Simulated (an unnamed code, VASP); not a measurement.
One calculation of YbH3, two programs

Contents of INCAR:

```
PREC = Accurate ; ENCUT = 600
EDIFF = 1E-7 ; ISMEAR = 1
SIGMA = 0.15 ; LREAL = False
LASPH = True ; NELM = 200
ALGO = Normal ; ISIF = 3
LWAVE = False ; LCHARG = False
GGA = RE ; IVDW = 12
IBRION = 2 ; NSW = 80
EDIFFG = -0.05 ; GGA_COMPAT = False
NELMIN = 4 ; LMAXMIX = 6
```

The input KPOINTS:

```
Automatic mesh
0
Gamma
  8 8 8
```

File POSCAR:

```
YbH3
1.0
    0.0000000000      2.6049700000      2.6049700000
    2.6049700000      0.0000000000      2.6049700000
    2.6049700000      2.6049700000      0.0000000000
Yb H
1 3
Direct
    0.0000000000      0.0000000000      0.0000000000
    0.7500000000      0.7500000000      0.7500000000
    0.2500000000      0.2500000000      0.2500000000
    0.5000000000      0.5000000000      0.5000000000
```

Input for the unnamed code:

```yaml
crystal:
  lattice:
    bravais: fcc
    a: 5.20994
  space_group: 225
  atoms:
    - { symbol: Yb, position: [0.0, 0.0, 0.0] }
    - { symbol: H, position: [0.25, 0.25, 0.75] }
    - { symbol: H, position: [0.5, 0.0, 0.0] }
  reduce_to_primitive: true
kpoints:
  mp_grid:
    grid: [8, 8, 8]
hamiltonian:
  xc: revpbe
  dispersion: d3bj
scf:
  convergence:
    dr2_threshold: 1.0e-08
  occupations:
    method: cold
    width: 0.15
relax:
  f_tol: 0.05
  cell: {}
```

Alike in both runs: task relaxation of cell and atoms; functional revPBE; dispersion D3(BJ); k mesh 8 × 8 × 8; no spin polarisation.

|  | VASP | unnamed code |
| --- | --- | --- |
| version | VASP 6.6.1 | unnamed code |
| potentials or method | VASP PAW PBE potentials, release 64 (Yb, H), cutoff 600 eV | plane waves, PAW |
| occupations | methfessel-paxton of order 1, width 0.15 eV | cold, width 0.15 eV |
| valence electrons in the cell | 27 | 27 |

```csv
,VASP,unnamed code,unnamed code less VASP
relaxed volume (Å³/atom),7.73,7.64,-0.092
relaxed length of the cell vector where the two differ most in proportion (Å),3.523,3.509,-0.0141
```

VASP's potentials were made for PBE, not for revPBE. The unnamed code's warnings: stress scf threshold loose.

Neither program's run includes spin-orbit coupling.
